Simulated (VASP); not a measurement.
# PtSe2 in VASP: single point with PBE+D3(BJ)

Aim: the single point of PtSe2 with PBE+D3(BJ).

Program: VASP 6.6.1. These are calculated values, not measurements. Logs are shortened: lines on timing, memory, paths and dates and some standing lists are left out, and cuts for length are marked.

**1. The cell of the first run**

The cell holds a slab with vacuum, 3 atoms: a = 3.662 Å, b = 3.662 Å, c = 23.700 Å, α = 90.00°, β = 90.00°, γ = 120.00°.

**2. Single point, PBE+D3(BJ)**

INCAR

```
SYSTEM = PtSe2
PREC = Accurate
ENCUT = 400
EDIFF = 1E-6
ISMEAR = 0
SIGMA = 0.04
LREAL = .FALSE.
LASPH = .TRUE.
NELM = 120
ALGO = Normal
ISIF = 2
LWAVE = .FALSE.
LCHARG = .TRUE.
LDIPOL = .TRUE.
IDIPOL = 3
DIPOL = 0.5 0.5 0.624
GGA = PE
IVDW = 12
LELF = .TRUE.
LVHAR = .TRUE.
LVACPOTAV = .TRUE.
NBANDS = 18
GGA_COMPAT = .FALSE.
NELMDL = -8
```

KPOINTS

```
regular mesh
0
G
  12 12 1
  0 0 0
```

POSCAR

```
PtSe2
1.0
    3.6623875009      0.0000000000      0.0000000000
   -1.8311937505      3.1717206143      0.0000000000
    0.0000000000      0.0000000000     23.7000000000
Se Pt
2 1
Direct
    0.0000000000      0.0000000000      0.5671197974
    0.3333333333      0.6666666667      0.6807791536
    0.6666666667      0.3333333333      0.6238071820
```

Potentials or basis: VASP PAW PBE potentials, release 64 (Se, Pt).

On the command line:

```console
cat potpaw_PBE.64/Se/POTCAR potpaw_PBE.64/Pt/POTCAR > POTCAR
mpirun -np 1 vasp_std > vasp.out
```

OUTCAR:

```text
SYSTEM = PtSe2
   PREC = Accurate
   ENCUT = 400
   EDIFF = 1E-6
   ISMEAR = 0
   LREAL = .FALSE.
   LASPH = .TRUE.
   NELM = 120
   ISIF = 2
   GGA = PE
   IVDW = 12
   NELMDL = -8
 IVDW          = 12

 ion  position               nearest neighbor table
   1  0.000  0.000  0.567-   3 2.51   3 2.51   3 2.51
   2  0.333  0.667  0.681-   3 2.51   3 2.51   3 2.51
   3  0.667  0.333  0.624-   1 2.51   1 2.51   1 2.51   2 2.51   2 2.51   2 2.51

  LATTYP: Found a hexagonal cell.
 ALAT       =     3.6623875009
 C/A-ratio  =     6.4711885332

  Lattice vectors:

 A1 = (   3.6623875009,   0.0000000000,   0.0000000000)
 A2 = (  -1.8311937505,   3.1717206143,   0.0000000000)
 A3 = (   0.0000000000,   0.0000000000,  23.7000000000)

Analysis of symmetry for initial positions (statically):
=====================================================================
 Subroutine PRICEL returns:
 Original cell was already a primitive cell.

 Routine SETGRP: Setting up the symmetry group for a
 hexagonal supercell.

 Subroutine GETGRP returns: Found  6 space group operations
 (whereof  6 operations were pure point group operations)
 out of a pool of 24 trial point group operations.

The static configuration has the point symmetry C_3v.

Analysis of symmetry for dynamics (positions and initial velocities):
=====================================================================
 Subroutine PRICEL returns:
 Original cell was already a primitive cell.

 Routine SETGRP: Setting up the symmetry group for a
 hexagonal supercell.

 Subroutine GETGRP returns: Found  6 space group operations
 (whereof  6 operations were pure point group operations)
 out of a pool of 24 trial point group operations.

The dynamic configuration has the point symmetry C_3v.

 Subroutine INISYM returns: Found  6 space group operations
 (whereof  6 operations are pure point group operations),
 and found     1 'primitive' translations

----------------------------------------------------------------------------------------

                                     Primitive cell

  volume of cell :     275.3009

  direct lattice vectors                    reciprocal lattice vectors
     3.662387501  0.000000000  0.000000000     0.273045930  0.157643141  0.000000000
    -1.831193750  3.171720614  0.000000000     0.000000000  0.315286282  0.000000000
     0.000000000  0.000000000 23.700000000     0.000000000  0.000000000  0.042194093

  length of vectors
     3.662387501  3.662387501 23.700000000     0.315286282  0.315286282  0.042194093

  position of ions in fractional coordinates (direct lattice)
     0.000000000  0.000000000  0.567119797
     0.333333333  0.666666667  0.680779154
     0.666666667  0.333333333  0.623807182

  ion indices of the primitive-cell ions
   primitive index   ion index
                 1           1
                 2           2
                 3           3

----------------------------------------------------------------------------------------

 KPOINTS: regular mesh

Automatic generation of k-mesh.
 Grid dimensions read from file:
 generate k-points for:   12   12    1

 Generating k-lattice:

  Cartesian coordinates                     Fractional coordinates (reciprocal lattice)
     0.022753827  0.013136928  0.000000000     0.083333333  0.000000000  0.000000000
     0.000000000  0.026273857  0.000000000     0.000000000  0.083333333  0.000000000
     0.000000000  0.000000000  0.042194093     0.000000000  0.000000000  1.000000000

  Length of vectors
     0.026273857  0.026273857  0.042194093

  Shift w.r.t. Gamma in fractional coordinates (k-lattice)
     0.000000000  0.000000000  0.000000000

 Subroutine IBZKPT returns following result:
 ===========================================

 Found     19 irreducible k-points:

 Following reciprocal coordinates:
            Coordinates               Weight
  0.000000  0.000000  0.000000      1.000000
  0.083333  0.000000  0.000000      6.000000
  0.166667 -0.000000  0.000000      6.000000
  0.250000  0.000000  0.000000      6.000000
  0.333333 -0.000000  0.000000      6.000000
  0.416667  0.000000  0.000000      6.000000
[... 11 lines left out ...]
  0.333333  0.250000  0.000000     12.000000
  0.333333  0.333333  0.000000      2.000000
   k-points           NKPTS =     19   k-points in BZ     NKDIM =     19   number of bands    NBANDS=     18
   number of dos      NEDOS =    301   number of ions     NIONS =      3
   total plane-waves  NPLWV =  92160
   dimension x,y,z NGX =    24 NGY =   24 NGZ =  160
   dimension x,y,z NGXF=    48 NGYF=   48 NGZF=  320
   ions per type =               2   1
   NGX,Y,Z   is equivalent  to a cutoff of  10.89, 10.89, 11.22 a.u.
   NGXF,Y,Z  is equivalent  to a cutoff of  21.79, 21.79, 22.45 a.u.
 SYSTEM =  PtSe2
   PREC   = accura    normal or accurate (medium, high low for compatibility)
   ISTART =      0    job   : 0-new  1-cont  2-samecut
   ICHARG =      2    charge: 1-file 2-atom 10-const
   ISPIN  =      1    spin polarized calculation?
   LNONCOLLINEAR =      F non collinear calculations
   LSORBIT =      F    spin-orbit coupling
   LASPH  =      T    aspherical Exc in radial PAW
   ENCUT  =  400.0 eV  29.40 Ry    5.42 a.u.   5.97  5.97 38.65*2*pi/ulx,y,z
   NELM   =    120;   NELMIN=  2; NELMDL= -8     # of ELM steps
   EDIFF  = 0.1E-05   stopping-criterion for ELM
   LREAL  =      F    real-space projection
   EDIFFG = 0.1E-04   stopping-criterion for IOM
   NSW    =      0    number of steps for IOM
   IBRION =     -1    ionic relax: 0-MD 1-quasi-New 2-CG
   NFREE  =      0    steps in history (QN), initial steepest desc. (CG)
   ISIF   =      2    stress and relaxation
   ISYM   =      2    0-nonsym 1-usesym 2-fastsym
   POTIM  = 0.5000    time-step for ionic-motion
   TEBEG  =    0.0;   TEEND  =   0.0 temperature during run
   PSTRESS=    0.0 pullay stress
   NELECT =      22.0000    total number of electrons
   NUPDOWN=      -1.0000    fix difference up-down
   EMIN   =  10.00;   EMAX   =-10.00  energy-range for DOS
   EFERMI =   0.00;   METHOD = LEGACY
   ISMEAR =     0;   SIGMA  =   0.04  broadening in eV -4-tet -1-fermi 0-gaus
   EFERMI_NEDOS =   21; number of points for ismear=-14 and -15
   IALGO  =     38    algorithm
   IMIX   =      4    mixing-type and parameters
     AMIX     =   0.40;   BMIX     =  1.00
     AMIX_MAG =   1.60;   BMIX_MAG =  1.00
  volume/ion in A,a.u.               =      91.77       619.27
  Fermi-wavevector in a.u.,A,eV,Ry     =   0.705147  1.332535  6.765262  0.497233
  Thomas-Fermi vector in A             =   1.790580
   LORBIT       =      0    0 simple, 1 ext, 2 COOP (PROOUT), +10 PAW based schemes
   GGA     = PE    functional components
   LHFCALC =     F    Hartree Fock is set to
   AEXX    =    0.0000 exact exchange contribution
   IVDW    =    12    specifies the selected vdW correction
   LEPSILON=     F    determine dielectric tensor
   LRPA    =     F    only Hartree local field effects (RPA)
 non-spin polarized calculation
 Gauss-broadening in eV      SIGMA  =   0.04
  energy-cutoff  :      400.00
  volume of cell :      275.30
 maximum number of plane-waves:      5046
 NGX is ok and might be reduce to    24
   NGX = 11   NGY = 11   NGZ = 77

 dipolmoment           0.000000      0.000000     -0.000353 electrons x Angstroem

 number of electron      21.9999997 magnetization

 dipolmoment           0.000000      0.000000      0.000028 electrons x Angstroem

 Free energy of the ion-electron system (eV)
  ---------------------------------------------------
  ext. energy  EPLUGINS =         0.00000000
  ---------------------------------------------------
  free energy    TOTEN  =       -14.25779208 eV

  energy without entropy =      -14.25779208  energy(sigma->0) =      -14.25779208

 E-fermi :  -2.8966     XC(G=0):  -2.8997

 val. band max:       -3.1004739463   @ k =   0.0833   0.0000   0.0000
 cond. band min:      -1.7786532614   @ k =   0.2500   0.0000   0.0000
 fundamental gap:      1.3218206849
 Fermi energy:        -2.8966070226

 k-point     1 :       0.0000    0.0000    0.0000
  band No.  band energies     occupation
      1     -17.3033      2.00000
      2     -15.5634      2.00000
      3      -8.4738      2.00000
      4      -8.2824      2.00000
      5      -8.2824      2.00000
      6      -6.1054      2.00000
[... 10 lines left out ...]
     17       2.5064      0.00000
     18       3.2249      0.00000

 k-point     2 :       0.0833    0.0000    0.0000
  band No.  band energies     occupation
      1     -17.2252      2.00000
      2     -15.5631      2.00000
      3      -8.3954      2.00000
      4      -8.3063      2.00000
      5      -8.2378      2.00000
      6      -6.2120      2.00000
[... 10 lines left out ...]
     17       2.9330      0.00000
     18       3.3905      0.00000

 k-point     3 :       0.1667   -0.0000    0.0000
  band No.  band energies     occupation
      1     -17.0007      2.00000
      2     -15.5637      2.00000
      3      -8.3614      2.00000
      4      -8.1541      2.00000
      5      -8.1222      2.00000
      6      -6.6072      2.00000
[... 10 lines left out ...]
     17       3.2858      0.00000
     18       3.6253      0.00000

 k-point     4 :       0.2500    0.0000    0.0000
  band No.  band energies     occupation
      1     -16.6622      2.00000
      2     -15.5669      2.00000
      3      -8.3857      2.00000
      4      -7.9919      2.00000
      5      -7.8670      2.00000
      6      -7.2240      2.00000
[... 10 lines left out ...]
     17       3.5401      0.00000
     18       4.1158      0.00000

 k-point     5 :       0.3333   -0.0000    0.0000
  band No.  band energies     occupation
      1     -16.2748      2.00000
      2     -15.5727      2.00000
      3      -8.6511      2.00000
      4      -7.9171      2.00000
      5      -7.8719      2.00000
      6      -7.1893      2.00000
[... 10 lines left out ...]
     17       3.9812      0.00000
     18       4.3390      0.00000

 k-point     6 :       0.4167    0.0000    0.0000
  band No.  band energies     occupation
      1     -15.9486      2.00000
      2     -15.5760      2.00000
      3      -9.1842      2.00000
      4      -7.9057      2.00000
      5      -7.6155      2.00000
      6      -6.9619      2.00000
[... 10 lines left out ...]
     17       4.4299      0.00000
     18       5.1983      0.00000

 k-point     7 :       0.5000    0.0000    0.0000
  band No.  band energies     occupation
      1     -15.8195      2.00000
      2     -15.5743      2.00000
      3      -9.4133      2.00000
      4      -7.9101      2.00000
      5      -7.2878      2.00000
      6      -7.0904      2.00000
[... 10 lines left out ...]
     17       5.0343      0.00000
     18       5.5922      0.00000

 k-point     8 :       0.0833    0.0833    0.0000
  band No.  band energies     occupation
      1     -17.0738      2.00000
      2     -15.5633      2.00000
      3      -8.3367      2.00000
      4      -8.2477      2.00000
      5      -8.1549      2.00000
      6      -6.3675      2.00000
[... 10 lines left out ...]
     17       3.4791      0.00000
     18       3.6426      0.00000
[... 124 lines left out ...]
     17       4.5839      0.00000
     18       4.8080      0.00000

 k-point    15 :       0.3333    0.1667    0.0000
  band No.  band energies     occupation
      1     -15.8294      2.00000
      2     -15.5791      2.00000
      3      -8.9397      2.00000
      4      -8.0943      2.00000
      5      -7.4551      2.00000
      6      -6.8750      2.00000
[... 10 lines left out ...]
     17       5.0389      0.00000
     18       5.4666      0.00000

 k-point    16 :       0.4167    0.1667    0.0000
  band No.  band energies     occupation
      1     -15.7153      2.00000
      2     -15.5770      2.00000
      3      -9.1240      2.00000
      4      -8.0952      2.00000
      5      -7.3130      2.00000
      6      -6.8428      2.00000
[... 10 lines left out ...]
     17       5.1846      0.00000
     18       5.4046      0.00000

 k-point    17 :       0.2500    0.2500    0.0000
  band No.  band energies     occupation
      1     -15.8328      2.00000
      2     -15.5805      2.00000
      3      -8.6820      2.00000
      4      -8.1131      2.00000
      5      -7.6298      2.00000
      6      -7.0047      2.00000
[... 10 lines left out ...]
     17       5.3849      0.00000
     18       5.4787      0.00000

 k-point    18 :       0.3333    0.2500    0.0000
  band No.  band energies     occupation
      1     -15.6516      2.00000
      2     -15.5810      2.00000
      3      -8.7835      2.00000
      4      -8.1537      2.00000
      5      -7.7499      2.00000
      6      -6.8375      2.00000
[... 10 lines left out ...]
     17       5.5440      0.00000
     18       6.0134      0.00000

 k-point    19 :       0.3333    0.3333    0.0000
  band No.  band energies     occupation
      1     -15.5911      2.00000
      2     -15.5749      2.00000
      3      -8.5149      2.00000
      4      -8.1826      2.00000
      5      -8.1721      2.00000
      6      -6.7191      2.00000
[... 10 lines left out ...]
     17       5.6387      0.00000
     18       6.0164      0.00000

------------------------ aborting loop because EDIFF is reached ----------------------------------------

 Edisp (eV)   -0.91544

 E8    (eV) :    -0.4202

  FORCE on cell =-STRESS in cart. coord.  units (eV):
  Direction    XX          YY          ZZ          XY          YZ          ZX
  --------------------------------------------------------------------------------------
  -------------------------------------------------------------------------------------
  Total       0.88082     0.88082     0.07117    -0.00000     0.00000     0.00000
  in kB       5.12611     5.12611     0.41421    -0.00000     0.00000     0.00000
  external pressure =        3.56 kB  Pullay stress =        0.00 kB

 VOLUME and BASIS-vectors are now :
 -----------------------------------------------------------------------------
  energy-cutoff  :      400.00
  volume of cell :      275.30
      direct lattice vectors                 reciprocal lattice vectors
     3.662387501  0.000000000  0.000000000     0.273045930  0.157643141  0.000000000
    -1.831193750  3.171720614  0.000000000     0.000000000  0.315286282  0.000000000
     0.000000000  0.000000000 23.700000000     0.000000000  0.000000000  0.042194093

 POSITION                                       TOTAL-FORCE (eV/Angst)
 -----------------------------------------------------------------------------------
      0.00000      0.00000     13.44074        -0.000000      0.000000     -0.065862
     -0.00000      2.11448     16.13447        -0.000000      0.000000      0.009687
      1.83119      1.05724     14.78423         0.000000     -0.000000      0.056176
 -----------------------------------------------------------------------------------
    total drift:                               -0.000000      0.000000      0.000396

  FREE ENERGIE OF THE ION-ELECTRON SYSTEM (eV)
  ---------------------------------------------------
  free  energy   TOTEN  =       -15.1732330344 eV

  energy  without entropy=      -15.1732330344  energy(sigma->0) =      -15.17323303

 vacuum level on the upper side and lower side of the slab         2.450         2.450
```

Run time: 1.8 min. Hardware: 1 thread of Intel Xeon 8259CL, shared host; peak memory 0.31 GiB.

Results:

```
Free energy                : -15.1732 eV
Largest force              : 0.066 eV/Å
Band gap on the k mesh     : 1.32 eV (least direct gap 1.64 eV)
Dispersion energy per atom : -0.305 eV
```

Forces on the atoms (eV/Å):
```
Se   0.000  0.000 -0.066
Se   0.000  0.000  0.010
Pt   0.000  0.000  0.056
```

Caveat: spin-orbit coupling is left out, which moves the levels of the heavy elements.
